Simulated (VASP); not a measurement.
# SiAg (P1) in VASP: single point with revPBE

Aim: the single point of SiAg with revPBE.

Program: VASP 6.6.1. These are calculated values, not measurements. Logs are shortened: lines on timing, memory, paths and dates and some standing lists are left out, and cuts for length are marked.

## (1) The cell of the first run

The typed cell holds 4 atoms: a = 4.348 Å, b = 4.325 Å, c = 5.876 Å, α = 68.47°, β = 66.89°, γ = 88.42°.

## (2) Single point, revPBE

INCAR reads:

```
PREC = Accurate
ENCUT = 400
EDIFF = 1E-6
ISMEAR = -5
SIGMA = 0.1
LREAL = F
LASPH = T
NELM = 120
ALGO = Normal
ISIF = 2
LWAVE = F
LCHARG = T
GGA = RE
LELF = T
LVHAR = T
NBANDS = 23
GGA_COMPAT = F
```

KPOINTS reads:

```
regular mesh
0
Gamma
  5 5 4
```

POSCAR reads:

```
SiAg
1.0
    0.0598370000      4.3472350000     -0.0312120000
    4.3249750000      0.0598370000      0.0284380000
    2.1583840000      2.2408760000     -4.9847000000
Si Ag
2 2
Direct
    0.4246860000      0.3651380000      0.2134490000
    0.6476210000      0.6233280000      0.7545360000
    0.7333560000      0.2476930000      0.5228610000
    0.2910930000      0.7434790000      0.4786800000
```

Potentials or basis: VASP PAW PBE potentials, release 64 (Si, Ag).

On the command line:

```
$ cat potpaw_PBE.64/Si/POTCAR potpaw_PBE.64/Ag/POTCAR > POTCAR
$ mpirun -np 1 vasp_std > vasp.out
```

OUTCAR:

```text
PREC = Accurate
   ENCUT = 400
   EDIFF = 1E-6
   ISMEAR = -5
   LREAL = F
   LASPH = T
   NELM = 120
   ISIF = 2
   GGA = RE

 ion  position               nearest neighbor table
   1  0.425  0.365  0.213-   2 2.29   4 2.51   4 2.56   3 2.56   3 2.78
   2  0.648  0.623  0.755-   1 2.29   3 2.41   3 2.50   4 2.57   4 2.57
   3  0.733  0.248  0.523-   2 2.41   2 2.50   1 2.56   1 2.78   4 2.85   4 3.09   4 3.15   4 3.21

   4  0.291  0.743  0.479-   1 2.51   1 2.56   2 2.57   2 2.57   3 2.85   3 3.09   3 3.15   3 3.21

  LATTYP: Found a triclinic cell.
 ALAT       =     6.2168213408
 B/A-ratio  =     1.3664192399
 C/A-ratio  =     2.2411774199
 COS(alpha) =     0.0010458235
 COS(beta)  =     0.6688500775
 COS(gamma) =     0.7331160860

  Lattice vectors:

 A1 = (  -4.3848120000,  -4.4070720000,   0.0027740000)
 A2 = (  -2.2862650000,  -6.5134310000,  -4.9507140000)
 A3 = (  -8.6417430000,  -4.5415890000,   9.9409620000)

Analysis of symmetry for initial positions (statically):
=====================================================================
 Subroutine PRICEL returns:
 Original cell was already a primitive cell.

 Routine SETGRP: Setting up the symmetry group for a
 triclinic supercell.

 Subroutine GETGRP returns: Found  1 space group operations
 (whereof  1 operations were pure point group operations)
 out of a pool of  2 trial point group operations.

The static configuration has the point symmetry C_1 .

Analysis of symmetry for dynamics (positions and initial velocities):
=====================================================================
 Subroutine PRICEL returns:
 Original cell was already a primitive cell.

 Routine SETGRP: Setting up the symmetry group for a
 triclinic supercell.

 Subroutine GETGRP returns: Found  1 space group operations
 (whereof  1 operations were pure point group operations)
 out of a pool of  2 trial point group operations.

The dynamic configuration has the point symmetry C_1 .

 Subroutine INISYM returns: Found  1 space group operations
 (whereof  1 operations are pure point group operations),
 and found     1 'primitive' translations

----------------------------------------------------------------------------------------

                                     Primitive cell

  volume of cell :      93.6675

  direct lattice vectors                    reciprocal lattice vectors
[... 91 lines left out ...]
   ENCUT  =  400.0 eV  29.40 Ry    5.42 a.u.   7.09  7.05  9.58*2*pi/ulx,y,z
   NELM   =    120;   NELMIN=  2; NELMDL= -5     # of ELM steps
   EDIFF  = 0.1E-05   stopping-criterion for ELM
   LREAL  =      F    real-space projection
   EDIFFG = 0.1E-04   stopping-criterion for IOM
   NSW    =      0    number of steps for IOM
   IBRION =     -1    ionic relax: 0-MD 1-quasi-New 2-CG
   NFREE  =      0    steps in history (QN), initial steepest desc. (CG)
   ISIF   =      2    stress and relaxation
   ISYM   =      2    0-nonsym 1-usesym 2-fastsym
   POTIM  = 0.5000    time-step for ionic-motion
   TEBEG  =    0.0;   TEEND  =   0.0 temperature during run
   PSTRESS=    0.0 pullay stress
   NELECT =      30.0000    total number of electrons
   NUPDOWN=      -1.0000    fix difference up-down
   EMIN   =  10.00;   EMAX   =-10.00  energy-range for DOS
   EFERMI =   0.00;   METHOD = LEGACY
   ISMEAR =    -5;   SIGMA  =   0.10  broadening in eV -4-tet -1-fermi 0-gaus
   EFERMI_NEDOS =   21; number of points for ismear=-14 and -15
   IALGO  =     38    algorithm
   IMIX   =      4    mixing-type and parameters
     AMIX     =   0.40;   BMIX     =  1.00
     AMIX_MAG =   1.60;   BMIX_MAG =  1.00
  volume/ion in A,a.u.               =      23.42       158.02
  Fermi-wavevector in a.u.,A,eV,Ry     =   1.120089  2.116660 17.069846  1.254598
  Thomas-Fermi vector in A             =   2.256732
   LORBIT       =      0    0 simple, 1 ext, 2 COOP (PROOUT), +10 PAW based schemes
   GGA     = RE    functional components
   LHFCALC =     F    Hartree Fock is set to
   AEXX    =    0.0000 exact exchange contribution
   IVDW    =     0    specifies the selected vdW correction
   LEPSILON=     F    determine dielectric tensor
   LRPA    =     F    only Hartree local field effects (RPA)
 non-spin polarized calculation
 Fermi weights with tetrahedron method with Bloechl corrections
  energy-cutoff  :      400.00
  volume of cell :       93.67
 maximum number of plane-waves:      1712
   NGX = 15   NGY = 15   NGZ = 19

 number of electron      29.9999999 magnetization

 Free energy of the ion-electron system (eV)
  ---------------------------------------------------
  ext. energy  EPLUGINS =         0.00000000
  ---------------------------------------------------
  free energy    TOTEN  =       -13.07683187 eV

  energy without entropy =      -13.07683187  energy(sigma->0) =      -13.07683187

 E-fermi :   4.6766     XC(G=0):  -9.2396

 val. band max:        4.8802629703   @ k =  -0.2000  -0.2000   0.2500
 cond. band min:       4.5322456728   @ k =  -0.4000   0.2000  -0.0000
 fundamental gap:     -0.3480172974
 Fermi energy:         4.6765807994

 k-point     1 :       0.0000    0.0000    0.0000
  band No.  band energies     occupation
      1      -5.2044      2.00000
      2      -3.0058      2.00000
      3      -1.3958      2.00000
      4      -1.2742      2.00000
      5      -1.1334      2.00000
      6      -0.9424      2.00000
[... 613 lines left out ...]
     22      11.7512      0.00000
     23      11.9834      0.00000

 [... further k-points ...]

------------------------ aborting loop because EDIFF is reached ----------------------------------------

  FORCE on cell =-STRESS in cart. coord.  units (eV):
  Direction    XX          YY          ZZ          XY          YZ          ZX
  --------------------------------------------------------------------------------------
  -------------------------------------------------------------------------------------
  Total        2.6293500      0.6067357     -0.1830789     -0.3679190     -0.6715278     -0.1797555
  in kB       44.9749073     10.3781847     -3.1315559     -6.2932369    -11.4864516     -3.0747099
  external PRESSURE =      17.4071787 kB  Pullay stress =       0.0000000 kB

 VOLUME and BASIS-vectors are now :
 -----------------------------------------------------------------------------
  energy-cutoff  :      400.00
  volume of cell :       93.67
      direct lattice vectors                 reciprocal lattice vectors
     0.059837000  4.347235000 -0.031212000    -0.003864688  0.230817453  0.102090759
     4.324975000  0.059837000  0.028438000     0.230600057 -0.002465125  0.098742037
     2.158384000  2.240876000 -4.984700000     0.001339786 -0.001459341 -0.200689797

 POSITION                                       TOTAL-FORCE (eV/Angst)
 -----------------------------------------------------------------------------------
      2.06533      2.34637     -1.06685         0.187365     -0.323725      0.029801
      4.36321      4.54348     -3.76362         0.320047      0.080730     -0.527395
      2.24368      4.37456     -2.62215        -0.568136      0.453119      0.533767
      4.26612      2.38260     -2.37402         0.060724     -0.210123     -0.036173
 -----------------------------------------------------------------------------------
    total drift:                               -0.000837      0.000475      0.000099

  FREE ENERGIE OF THE ION-ELECTRON SYSTEM (eV)
  ---------------------------------------------------
  free  energy   TOTEN  =       -13.0768318676 eV

  energy  without entropy=      -13.0768318676  energy(sigma->0) =      -13.07683187
```

OSZICAR:

```text
N       E                     dE             d eps       ncg     rms          rms(c)
DAV:   1     0.124089802281E+03    0.12409E+03   -0.11802E+04  2346   0.941E+02
DAV:   2    -0.110376904067E+02   -0.13513E+03   -0.12816E+03  2717   0.211E+02
DAV:   3    -0.146935186631E+02   -0.36558E+01   -0.36270E+01  2892   0.351E+01
DAV:   4    -0.147299758994E+02   -0.36457E-01   -0.36596E-01  2709   0.389E+00
DAV:   5    -0.147306773150E+02   -0.70142E-03   -0.70325E-03  2934   0.524E-01    0.104E+01
DAV:   6    -0.132161439739E+02    0.15145E+01   -0.80204E+00  2535   0.301E+01    0.848E+00
DAV:   7    -0.130975769924E+02    0.11857E+00   -0.85483E-01  2591   0.819E+00    0.413E+00
DAV:   8    -0.130784068840E+02    0.19170E-01   -0.71831E-02  2914   0.199E+00    0.749E-01
DAV:   9    -0.130758376450E+02    0.25692E-02   -0.14668E-02  2829   0.122E+00    0.232E-01
DAV:  10    -0.130765629631E+02   -0.72532E-03   -0.18728E-03  2584   0.221E-01    0.601E-02
DAV:  11    -0.130767170592E+02   -0.15410E-03   -0.15749E-04  2857   0.578E-02    0.251E-02
DAV:  12    -0.130767859414E+02   -0.68882E-04   -0.37225E-05  2640   0.285E-02    0.101E-02
DAV:  13    -0.130768216459E+02   -0.35704E-04   -0.46054E-05  2598   0.315E-02    0.561E-03
DAV:  14    -0.130768266710E+02   -0.50252E-05   -0.24876E-06  2607   0.916E-03    0.217E-03
DAV:  15    -0.130768305446E+02   -0.38736E-05   -0.20103E-06  2219   0.630E-03    0.143E-03
DAV:  16    -0.130768316416E+02   -0.10970E-05   -0.18895E-07  2006   0.211E-03    0.318E-04
DAV:  17    -0.130768318676E+02   -0.22598E-06   -0.31272E-08  1642   0.951E-04
   1 F= -.13076832E+02 E0= -.13076832E+02  d E =0.000000E+00
```

stdout:

```text
POSCAR found type information on POSCAR SiAg
 POSCAR found :  2 types and       4 ions
 scaLAPACK will be used
 -----------------------------------------------------------------------------
[... 23 lines left out ...]
|     Tetrahedron method does not include variations of the Fermi             |
|     occupations, so forces and stress will be inaccurate. We suggest        |
|     using a different smearing scheme ISMEAR = 1 or 2 for metals in         |
|     relaxations.                                                            |
|                                                                             |
 -----------------------------------------------------------------------------
```

Run time: 79 s. Hardware: 1 thread of Intel Xeon 8481C, shared host; peak memory 0.21 GiB.

What came out:

| Quantity | Value |
| --- | --- |
| Free energy | -13.0768 eV |
| Pressure | 1.7 GPa |
| Largest force | 0.902 eV/Å |
| Band gap on the k mesh | zero (bands 15 and 16 overlap by 1.94 eV) |

Forces on the atoms (eV/Å):
```
Si   0.187 -0.324  0.030
Si   0.320  0.081 -0.527
Ag  -0.568  0.453  0.534
Ag   0.061 -0.210 -0.036
```

Caveat: the PAW data sets were made with another functional, which shifts forces and pressure a little; tetrahedron occupations give inexact forces and stress in metals.
